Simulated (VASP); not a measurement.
# K2S in VASP: single point with PBE

Aim: the single point of K2S with PBE.

Program: VASP 6.6.1. These are calculated values, not measurements. Logs are shortened: lines on timing, memory, paths and dates and some standing lists are left out, and cuts for length are marked.

**1. The cell of the first run**

The cell holds a slab with vacuum, 9 atoms: a = 5.226 Å, b = 5.226 Å, c = 27.239 Å, α = 90.00°, β = 90.00°, γ = 90.00°.

**2. Single point, PBE**

Contents of INCAR:

```
SYSTEM = K2S
PREC = Accurate
ENCUT = 400
EDIFF = 1E-6
ISMEAR = 0
SIGMA = 0.05
LREAL = .False.
LASPH = .True.
NELM = 120
ALGO = Normal
ISIF = 2
LWAVE = .False.
LCHARG = .False.
LDIPOL = .True.
IDIPOL = 3
DIPOL = 0.5 0.5 0.487
GGA = PE
NBANDS = 46
GGA_COMPAT = .False.
NELMDL = -8
```

Contents of KPOINTS:

```
regular mesh
0
Gamma
  11 11 1
  0 0 0
```

Contents of POSCAR:

```
K2S
1.0
    5.2262262200      0.0000000000      0.0000000000
    0.0000000000      5.2262262200      0.0000000000
    0.0000000000      0.0000000000     27.2387498819
K S
6 3
Direct
    0.5000000000      0.0000000000      0.3304116393
    0.0000000000      0.5000000000      0.3304116393
    0.0000000000      0.5000000000      0.4660823299
    0.5000000000      0.0000000000      0.4660823299
    0.5000000000      0.0000000000      0.6046817635
    0.0000000000      0.5000000000      0.6046817635
    0.5000000000      0.5000000000      0.3982469796
    0.0000000000      0.0000000000      0.5266407447
    0.5000000000      0.5000000000      0.6546682091
```

Potentials or basis: VASP PAW PBE potentials, release 64 (K_sv, S).

On the command line:

```
$ cat potpaw_PBE.64/K_sv/POTCAR potpaw_PBE.64/S/POTCAR > POTCAR
$ mpirun -np 1 vasp_std > vasp.out
```

OUTCAR:

```text
SYSTEM = K2S
   PREC = Accurate
   ENCUT = 400
   EDIFF = 1E-6
   ISMEAR = 0
   LREAL = .False.
   LASPH = .True.
   NELM = 120
   ISIF = 2
   GGA = PE
   NELMDL = -8

 ion  position               nearest neighbor table
   1  0.500  0.000  0.330-   7 3.20   7 3.20   2 3.70   2 3.70   2 3.70   2 3.70   4 3.70
   2  0.000  0.500  0.330-   7 3.20   7 3.20   1 3.70   1 3.70   1 3.70   1 3.70   3 3.70
   3  0.000  0.500  0.466-   8 3.09   8 3.09   7 3.20   7 3.20   4 3.70   4 3.70   4 3.70   4 3.70
                             2 3.70   6 3.78
   4  0.500  0.000  0.466-   8 3.09   8 3.09   7 3.20   7 3.20   3 3.70   3 3.70   3 3.70   3 3.70
                             1 3.70   5 3.78
   5  0.500  0.000  0.605-   9 2.95   9 2.95   6 3.70   6 3.70   6 3.70   6 3.70   4 3.78
   6  0.000  0.500  0.605-   9 2.95   9 2.95   5 3.70   5 3.70   5 3.70   5 3.70   3 3.78
   7  0.500  0.500  0.398-   1 3.20   2 3.20   1 3.20   2 3.20   3 3.20   4 3.20   4 3.20   3 3.20

   8  0.000  0.000  0.527-   3 3.09   4 3.09   3 3.09   4 3.09
   9  0.500  0.500  0.655-   5 2.95   6 2.95   5 2.95   6 2.95

  LATTYP: Found a simple tetragonal cell.
 ALAT       =     5.2262262200
 C/A-ratio  =     5.2119347183

  Lattice vectors:

 A1 = (   5.2262262200,   0.0000000000,   0.0000000000)
 A2 = (   0.0000000000,   5.2262262200,   0.0000000000)
 A3 = (   0.0000000000,   0.0000000000,  27.2387498819)

Analysis of symmetry for initial positions (statically):
=====================================================================
 Subroutine PRICEL returns:
 Original cell was already a primitive cell.

 Routine SETGRP: Setting up the symmetry group for a
 simple tetragonal supercell.

 Subroutine GETGRP returns: Found  8 space group operations
 (whereof  8 operations were pure point group operations)
 out of a pool of 16 trial point group operations.

The static configuration has the point symmetry C_4v.

Analysis of symmetry for dynamics (positions and initial velocities):
=====================================================================
 Subroutine PRICEL returns:
 Original cell was already a primitive cell.

 Routine SETGRP: Setting up the symmetry group for a
 simple tetragonal supercell.

 Subroutine GETGRP returns: Found  8 space group operations
 (whereof  8 operations were pure point group operations)
 out of a pool of 16 trial point group operations.

The dynamic configuration has the point symmetry C_4v.

 Subroutine INISYM returns: Found  8 space group operations
 (whereof  8 operations are pure point group operations),
 and found     1 'primitive' translations

----------------------------------------------------------------------------------------

                                     Primitive cell

  volume of cell :     743.9840

  direct lattice vectors                    reciprocal lattice vectors
     5.226226220  0.000000000  0.000000000     0.191342655  0.000000000  0.000000000
     0.000000000  5.226226220  0.000000000     0.000000000  0.191342655  0.000000000
     0.000000000  0.000000000 27.238749882     0.000000000  0.000000000  0.036712404

  length of vectors
     5.226226220  5.226226220 27.238749882     0.191342655  0.191342655  0.036712404

  position of ions in fractional coordinates (direct lattice)
     0.500000000  0.000000000  0.330411639
     0.000000000  0.500000000  0.330411639
     0.000000000  0.500000000  0.466082330
     0.500000000  0.000000000  0.466082330
     0.500000000  0.000000000  0.604681763
     0.000000000  0.500000000  0.604681763
     0.500000000  0.500000000  0.398246980
     0.000000000  0.000000000  0.526640745
     0.500000000  0.500000000  0.654668209

  ion indices of the primitive-cell ions
   primitive index   ion index
                 1           1
                 2           2
                 3           3
                 4           4
                 5           5
                 6           6
                 7           7
                 8           8
                 9           9

----------------------------------------------------------------------------------------

 KPOINTS: regular mesh

Automatic generation of k-mesh.
 Grid dimensions read from file:
 generate k-points for:   11   11    1

 Generating k-lattice:

  Cartesian coordinates                     Fractional coordinates (reciprocal lattice)
     0.017394787  0.000000000  0.000000000     0.090909091  0.000000000  0.000000000
     0.000000000  0.017394787  0.000000000     0.000000000  0.090909091  0.000000000
     0.000000000  0.000000000  0.036712404     0.000000000  0.000000000  1.000000000

  Length of vectors
     0.017394787  0.017394787  0.036712404

  Shift w.r.t. Gamma in fractional coordinates (k-lattice)
     0.000000000  0.000000000  0.000000000

 Subroutine IBZKPT returns following result:
 ===========================================

 Found     21 irreducible k-points:

 Following reciprocal coordinates:
            Coordinates               Weight
  0.000000  0.000000  0.000000      1.000000
  0.090909  0.000000  0.000000      4.000000
  0.181818  0.000000  0.000000      4.000000
  0.272727  0.000000  0.000000      4.000000
  0.363636  0.000000  0.000000      4.000000
  0.454545  0.000000  0.000000      4.000000
[... 13 lines left out ...]
  0.454545  0.363636  0.000000      8.000000
  0.454545  0.454545  0.000000      4.000000
   k-points           NKPTS =     21   k-points in BZ     NKDIM =     21   number of bands    NBANDS=     46
   number of dos      NEDOS =    301   number of ions     NIONS =      9
   total plane-waves  NPLWV = 233280
   dimension x,y,z NGX =    36 NGY =   36 NGZ =  180
   dimension x,y,z NGXF=    72 NGYF=   72 NGZF=  360
   ions per type =               6   3
   NGX,Y,Z   is equivalent  to a cutoff of  11.45, 11.45, 10.99 a.u.
   NGXF,Y,Z  is equivalent  to a cutoff of  22.90, 22.90, 21.97 a.u.
 SYSTEM =  K2S
   PREC   = accura    normal or accurate (medium, high low for compatibility)
   ISTART =      0    job   : 0-new  1-cont  2-samecut
   ICHARG =      2    charge: 1-file 2-atom 10-const
   ISPIN  =      1    spin polarized calculation?
   LNONCOLLINEAR =      F non collinear calculations
   LSORBIT =      F    spin-orbit coupling
   LASPH  =      T    aspherical Exc in radial PAW
   ENCUT  =  400.0 eV  29.40 Ry    5.42 a.u.   8.52  8.52 44.42*2*pi/ulx,y,z
   NELM   =    120;   NELMIN=  2; NELMDL= -8     # of ELM steps
   EDIFF  = 0.1E-05   stopping-criterion for ELM
   LREAL  =      F    real-space projection
   EDIFFG = 0.1E-04   stopping-criterion for IOM
   NSW    =      0    number of steps for IOM
   IBRION =     -1    ionic relax: 0-MD 1-quasi-New 2-CG
   NFREE  =      0    steps in history (QN), initial steepest desc. (CG)
   ISIF   =      2    stress and relaxation
   ISYM   =      2    0-nonsym 1-usesym 2-fastsym
   POTIM  = 0.5000    time-step for ionic-motion
   TEBEG  =    0.0;   TEEND  =   0.0 temperature during run
   PSTRESS=    0.0 pullay stress
   NELECT =      72.0000    total number of electrons
   NUPDOWN=      -1.0000    fix difference up-down
   EMIN   =  10.00;   EMAX   =-10.00  energy-range for DOS
   EFERMI =   0.00;   METHOD = LEGACY
   ISMEAR =     0;   SIGMA  =   0.05  broadening in eV -4-tet -1-fermi 0-gaus
   EFERMI_NEDOS =   21; number of points for ismear=-14 and -15
   IALGO  =     38    algorithm
   IMIX   =      4    mixing-type and parameters
     AMIX     =   0.40;   BMIX     =  1.00
     AMIX_MAG =   1.60;   BMIX_MAG =  1.00
  volume/ion in A,a.u.               =      82.66       557.85
  Fermi-wavevector in a.u.,A,eV,Ry     =   0.751619  1.420354  7.686356  0.564931
  Thomas-Fermi vector in A             =   1.848642
   LORBIT       =      0    0 simple, 1 ext, 2 COOP (PROOUT), +10 PAW based schemes
   GGA     = PE    functional components
   LHFCALC =     F    Hartree Fock is set to
   AEXX    =    0.0000 exact exchange contribution
   IVDW    =     0    specifies the selected vdW correction
   LEPSILON=     F    determine dielectric tensor
   LRPA    =     F    only Hartree local field effects (RPA)
 non-spin polarized calculation
 Gauss-broadening in eV      SIGMA  =   0.05
  energy-cutoff  :      400.00
  volume of cell :      743.98
 maximum number of plane-waves:     13575
 NGX is ok and might be reduce to    36
   NGX = 17   NGY = 17   NGZ = 89

 number of electron      72.0000006 magnetization

 dipolmoment           0.000000      0.000000      0.559486 electrons x Angstroem

 Free energy of the ion-electron system (eV)
  ---------------------------------------------------
  ext. energy  EPLUGINS =         0.00000000
  ---------------------------------------------------
  free energy    TOTEN  =       -24.65425599 eV

  energy without entropy =      -24.62966063  energy(sigma->0) =      -24.64195831

 E-fermi :  -2.3968     XC(G=0):  -3.6112

 val. band max:       -2.4017283345   @ k =   0.0000   0.0000   0.0000
 cond. band min:      -2.3865667511   @ k =   0.4545   0.2727   0.0000
 fundamental gap:      0.0151615833
 Fermi energy:        -2.3967712602

 k-point     1 :       0.0000    0.0000    0.0000
  band No.  band energies     occupation
      1     -34.3382      2.00000
      2     -34.2832      2.00000
      3     -32.2515      2.00000
      4     -32.1945      2.00000
      5     -31.4493      2.00000
      6     -31.3910      2.00000
[... 38 lines left out ...]
     45       1.4392      0.00000
     46       1.7340      0.00000

 k-point     2 :       0.0909    0.0000    0.0000
  band No.  band energies     occupation
      1     -34.3371      2.00000
      2     -34.2843      2.00000
      3     -32.2503      2.00000
      4     -32.1956      2.00000
      5     -31.4481      2.00000
      6     -31.3922      2.00000
[... 923 lines left out ...]
 k-point    21 :       0.4545    0.4545    0.0000
  band No.  band energies     occupation
      1     -34.3107      2.00000
      2     -34.3096      2.00000
      3     -32.2227      2.00000
      4     -32.2216      2.00000
      5     -31.4198      2.00000
      6     -31.4186      2.00000
[... 38 lines left out ...]
     45       2.2324      0.00000
     46       2.4007      0.00000

------------------------ aborting loop because EDIFF is reached ----------------------------------------

 vacuum level on the upper side and lower side of the slab       (xc-potential included)         1.648        -1.974

  FORCE on cell =-STRESS in cart. coord.  units (eV):
  Direction    XX          YY          ZZ          XY          YZ          ZX
  --------------------------------------------------------------------------------------
  -------------------------------------------------------------------------------------
  Total        3.7388370      3.7388370      0.1901407      0.0000000      0.0000000      0.0000000
  in kB        8.0516249      8.0516249      0.4094701      0.0000000      0.0000000      0.0000000
  external PRESSURE =       5.5042400 kB  Pullay stress =       0.0000000 kB

 VOLUME and BASIS-vectors are now :
 -----------------------------------------------------------------------------
  energy-cutoff  :      400.00
  volume of cell :      743.98
      direct lattice vectors                 reciprocal lattice vectors
     5.226226220  0.000000000  0.000000000     0.191342655  0.000000000  0.000000000
     0.000000000  5.226226220  0.000000000     0.000000000  0.191342655  0.000000000
     0.000000000  0.000000000 27.238749882     0.000000000  0.000000000  0.036712404

 POSITION                                       TOTAL-FORCE (eV/Angst)
 -----------------------------------------------------------------------------------
      2.61311      0.00000      9.00000        -0.000000      0.000000      0.200164
      0.00000      2.61311      9.00000        -0.000000      0.000000      0.200164
      0.00000      2.61311     12.69550        -0.000000      0.000000      0.253448
      2.61311      0.00000     12.69550        -0.000000      0.000000      0.253448
      2.61311      0.00000     16.47078         0.000000      0.000000     -0.031134
      0.00000      2.61311     16.47078        -0.000000      0.000000     -0.031134
      2.61311      2.61311     10.84775        -0.000000     -0.000000     -0.920388
      0.00000      0.00000     14.34504        -0.000000      0.000000      0.051397
      2.61311      2.61311     17.83234        -0.000000      0.000000      0.024034
 -----------------------------------------------------------------------------------
    total drift:                                0.000000     -0.000000      0.000225

  FREE ENERGIE OF THE ION-ELECTRON SYSTEM (eV)
  ---------------------------------------------------
  free  energy   TOTEN  =       -24.6542559946 eV

  energy  without entropy=      -24.6296606300  energy(sigma->0) =      -24.64195831

 vacuum level on the upper side and lower side of the slab         3.848         0.142
```

It took 23 min on 1 thread of Intel Xeon Platinum 8488C (Sapphire Rapids), shared host; peak memory 0.72 GiB.

What came out:

| Quantity | Value |
| --- | --- |
| Free energy | -24.6543 eV |
| Largest force | 0.920 eV/Å |
| Band gap on the k mesh | zero (bands 36 and 37 overlap by 0.11 eV) |

Forces in eV/Å, atoms in the order of the input:
```
K    0.000  0.000  0.200
K    0.000  0.000  0.200
K    0.000  0.000  0.253
K    0.000  0.000  0.253
K    0.000  0.000 -0.031
K    0.000  0.000 -0.031
S    0.000  0.000 -0.920
S    0.000  0.000  0.051
S    0.000  0.000  0.024
```

Levels at points of the mesh, in eV from the Fermi level:
| k point | band 32 | band 33 | band 34 | band 35 | band 36 | band 37 | band 38 | band 39 | band 40 | band 41 |
| --- | --- | --- | --- | --- | --- | --- | --- | --- | --- | --- |
| (0.00, 0.00, 0.00) | -0.65 | -0.37 | -0.35 | -0.35 | 0.00 | 0.00 | 1.06 | 2.43 | 2.58 | 3.15 |
